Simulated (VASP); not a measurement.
# La2O3 (P-3m1) in VASP: further runs, part 2 of 2

VASP 6.6.1. Earlier steps stand in the parts before.

### 3 Single point, PBE (17.14 Å³/atom)

This run uses another cell than the first one, of 17.14 Å³/atom.

Contents of INCAR:

```
SYSTEM = La2O3
PREC = Accurate ; ENCUT = 520
EDIFF = 1E-7 ; ISMEAR = 0
SIGMA = 0.01 ; LREAL = .FALSE.
LASPH = .TRUE. ; NELM = 60
ALGO = Normal ; ISIF = 2
LWAVE = .FALSE. ; LCHARG = .TRUE.
GGA = PE ; LELF = .TRUE.
LVHAR = .TRUE. ; NBANDS = 28
```

Contents of KPOINTS:

```
regular mesh
0
G
  6 6 4
  0 0 0
```

Contents of POSCAR:

```
La2O3
1.0
    3.9793339448      0.0000000000      0.0000000000
   -1.9896669724      3.4462042864      0.0000000000
    0.0000000000      0.0000000000      6.2501149197
La O
2 3
Direct
    0.3333333333      0.6666666667      0.2473923120
    0.6666666667      0.3333333333      0.7526076880
    0.0000000000      0.0000000000      0.0000000000
    0.3333333333      0.6666666667      0.6452844952
    0.6666666667      0.3333333333      0.3547155048
```

Potentials or basis: VASP PAW PBE potentials, release 64 (La, O).

Command:

```bash
> cat potpaw_PBE.64/La/POTCAR potpaw_PBE.64/O/POTCAR > POTCAR
> mpirun -np 1 vasp_std > vasp.out
```

OUTCAR:

```text
SYSTEM = La2O3
   PREC = Accurate
   ENCUT = 520
   EDIFF = 1E-7
   ISMEAR = 0
   LREAL = .FALSE.
   LASPH = .TRUE.
   NELM = 60
   ISIF = 2
   GGA = PE

 ion  position               nearest neighbor table
   1  0.333  0.667  0.247-   5 2.39   5 2.39   5 2.39   4 2.49   3 2.77   3 2.77   3 2.77
   2  0.667  0.333  0.753-   4 2.39   4 2.39   4 2.39   5 2.49   3 2.77   3 2.77   3 2.77
   3  0.000  0.000  0.000-   1 2.77   2 2.77   2 2.77   1 2.77   2 2.77   1 2.77
   4  0.333  0.667  0.645-   2 2.39   2 2.39   2 2.39   1 2.49
[... 947 lines left out ...]
  --------------------------------------------------------------------------------------
  -------------------------------------------------------------------------------------
  Total       -2.2224256     -2.2224256     -1.7187187      0.0000000      0.0000000      0.0000000
  in kB      -41.5430535    -41.5430535    -32.1274297      0.0000000      0.0000000      0.0000000
  external PRESSURE =     -38.4045123 kB  Pullay stress =       0.0000000 kB

 VOLUME and BASIS-vectors are now :
 -----------------------------------------------------------------------------
  energy-cutoff  :      520.00
  volume of cell :       85.71
      direct lattice vectors                 reciprocal lattice vectors
     3.979333945  0.000000000  0.000000000     0.251298336  0.145087162  0.000000000
    -1.989666972  3.446204286  0.000000000     0.000000000  0.290174324  0.000000000
     0.000000000  0.000000000  6.250114920     0.000000000  0.000000000  0.159997058

 POSITION                                       TOTAL-FORCE (eV/Angst)
 -----------------------------------------------------------------------------------
     -0.00000      2.29747      1.54623        -0.000000      0.000000      0.218691
      1.98967      1.14873      4.70388        -0.000000     -0.000000     -0.218691
      0.00000      0.00000      0.00000         0.000000      0.000000      0.000000
     -0.00000      2.29747      4.03310        -0.000000      0.000000      0.040690
      1.98967      1.14873      2.21701         0.000000     -0.000000     -0.040690
 -----------------------------------------------------------------------------------
    total drift:                               -0.000000      0.000000     -0.000000

  FREE ENERGIE OF THE ION-ELECTRON SYSTEM (eV)
  ---------------------------------------------------
  free  energy   TOTEN  =       -41.7944174527 eV

  energy  without entropy=      -41.7944174527  energy(sigma->0) =      -41.79441745
```

OSZICAR:

```text
N       E                     dE             d eps       ncg     rms          rms(c)
DAV:   1     0.480246619542E+03    0.48025E+03   -0.15516E+04  1376   0.217E+03
DAV:   2     0.822997612454E+02   -0.39795E+03   -0.37942E+03  1792   0.352E+02
DAV:   3    -0.332585666586E+02   -0.11556E+03   -0.11195E+03  2216   0.197E+02
DAV:   4    -0.465677022803E+02   -0.13309E+02   -0.13281E+02  2264   0.707E+01
DAV:   5    -0.475309170619E+02   -0.96321E+00   -0.96242E+00  2360   0.204E+01    0.147E+01
DAV:   6    -0.418445445437E+02    0.56864E+01   -0.51767E+01  2160   0.377E+01    0.761E+00
DAV:   7    -0.417916423550E+02    0.52902E-01   -0.58512E+00  2592   0.213E+01    0.342E+00
DAV:   8    -0.417918101795E+02   -0.16782E-03   -0.61042E-01  2336   0.580E+00    0.124E+00
DAV:   9    -0.417900965336E+02    0.17136E-02   -0.96823E-02  2416   0.229E+00    0.360E-01
DAV:  10    -0.417929168959E+02   -0.28204E-02   -0.30076E-02  2352   0.102E+00    0.186E-01
DAV:  11    -0.417942028352E+02   -0.12859E-02   -0.10224E-02  2336   0.688E-01    0.137E-01
DAV:  12    -0.417943792328E+02   -0.17640E-03   -0.31653E-03  2192   0.363E-01    0.607E-02
DAV:  13    -0.417944151001E+02   -0.35867E-04   -0.13666E-03  2376   0.233E-01    0.261E-02
DAV:  14    -0.417944183410E+02   -0.32409E-05   -0.22656E-04  2184   0.100E-01    0.145E-02
DAV:  15    -0.417944172462E+02    0.10947E-05   -0.52969E-05  2360   0.519E-02    0.282E-03
DAV:  16    -0.417944181457E+02   -0.89950E-06   -0.90619E-06  2168   0.168E-02    0.598E-03
DAV:  17    -0.417944173843E+02    0.76144E-06   -0.43421E-06  2392   0.128E-02    0.791E-04
DAV:  18    -0.417944174527E+02   -0.68346E-07   -0.44848E-07  1760   0.429E-03
   1 F= -.41794417E+02 E0= -.41794417E+02  d E =-.363007E-16
```

It took 1.7 min on 1 thread of Intel Xeon Platinum 8488C (Sapphire Rapids), shared host; peak memory 0.22 GiB.

Results:

```
Free energy            : -41.7944 eV
Pressure               : -3.8 GPa
Largest force          : 0.219 eV/Å
Band gap on the k mesh : 3.80 eV (least direct gap 3.98 eV)
```

Forces in eV/Å, atoms in the order of the input:
```
La   0.000  0.000  0.219
La   0.000  0.000 -0.219
O    0.000  0.000  0.000
O    0.000  0.000  0.041
O    0.000  0.000 -0.041
```

Caveat: the cell stands under tension; spin-orbit coupling is left out, which moves the levels of the heavy elements. A k mesh can miss the band edges.

### 4 Single point, PBE (17.64 Å³/atom)

This run uses another cell than the first one, of 17.64 Å³/atom.

Contents of INCAR:

```
SYSTEM = La2O3
ALGO     = Normal         ! electronic algorithm
EDIFF    = 1E-7           ! SCF threshold, eV
ENCUT    = 520            ! plane-wave cutoff, eV
GGA      = PE             ! functional
ISIF     = 2              ! what is computed and relaxed
ISMEAR   = 0              ! smearing method
LASPH    = .TRUE.         ! aspherical terms in the spheres
LCHARG   = .FALSE.        ! write CHGCAR
LREAL    = .FALSE.        ! projectors in reciprocal space
LWAVE    = .FALSE.        ! write WAVECAR
NBANDS   = 28             ! bands
NELM     = 80             ! most SCF steps
PREC     = Accurate       ! precision mode
SIGMA    = 0.01           ! smearing width, eV
```

Contents of KPOINTS:

```
k-points
0
G
  6 6 4
  0 0 0
```

POSCAR: that of step 3 with these lines changed.

```diff
@@ -2,5 +2,5 @@
 1.0
-    3.9793339448      0.0000000000      0.0000000000
-   -1.9896669724      3.4462042864      0.0000000000
-    0.0000000000      0.0000000000      6.2501149197
+    4.0175991186      0.0000000000      0.0000000000
+   -2.0087995593      3.4793428989      0.0000000000
+    0.0000000000      0.0000000000      6.3102158654
 La O
```

Command:

```bash
> cat potpaw_PBE.64/La/POTCAR potpaw_PBE.64/O/POTCAR > POTCAR
> mpirun -np 1 vasp_std > vasp.out
```

It took 85 s on 1 thread of Intel Xeon Platinum 8488C (Sapphire Rapids), shared host; peak memory 0.22 GiB.

The run converged. Its results:

```
Free energy            : -41.7123 eV
Pressure               : -6.9 GPa
Largest force          : 0.403 eV/Å
Band gap on the k mesh : 3.75 eV (least direct gap 3.98 eV)
```

Forces on the atoms (eV/Å):
```
La   0.000  0.000  0.403
La   0.000  0.000 -0.403
O    0.000  0.000  0.000
O    0.000  0.000  0.073
O    0.000  0.000 -0.073
```

Stress tensor (GPa, compression positive):
```
-7.44  0.00  0.00
 0.00 -7.44  0.00
 0.00  0.00 -5.73
```

Levels at points of the mesh, in eV from the valence-band top:
```csv
k point,band 17,band 18,band 19,band 20,band 21,band 22,band 23,band 24
"(0.00, 0.00, 0.00)",-1.48,-0.27,-0.27,-0.02,4.09,4.44,4.44,4.73
"(0.50, 0.00, 0.00)",-0.64,-0.59,-0.41,-0.23,3.75,4.47,4.82,4.87
"(0.00, 0.00, 0.50)",-0.88,-0.65,-0.22,-0.22,4.44,4.51,4.51,4.64
"(0.50, 0.00, 0.50)",-0.92,-0.58,-0.35,0.00,4.19,4.43,4.74,4.85
```

Caveat: the cell stands under tension; spin-orbit coupling is left out, which moves the levels of the heavy elements. A k mesh can miss the band edges.

### 5 Summary

```csv
cell,gap on the mesh (eV),pressure (GPa),largest force (eV/Å)
"a = 3.940, b = 3.940, c = 6.189 Å, angles 90.0, 90.0, 120.0°, 5 atoms",3.85,-0.3,0.01
"a = 3.979, b = 3.979, c = 6.250 Å, angles 90.0, 90.0, 120.0°, 5 atoms",3.80,-3.8,0.22
"a = 4.018, b = 4.018, c = 6.310 Å, angles 90.0, 90.0, 120.0°, 5 atoms",3.75,-6.9,0.40
```

Alike in all rows: task single point; level PBE; potentials or basis VASP PAW PBE potentials, release 64 (La, O); no spin polarisation; k mesh 6 × 6 × 4; cutoff (eV) 520; smearing gaussian 0.01 eV.

Caveats: spin-orbit coupling is left out, which moves the levels of the heavy elements; the cell stands under tension (at least some runs).

Total energies depend on the potentials used, so only differences within one code and one set of settings carry meaning.
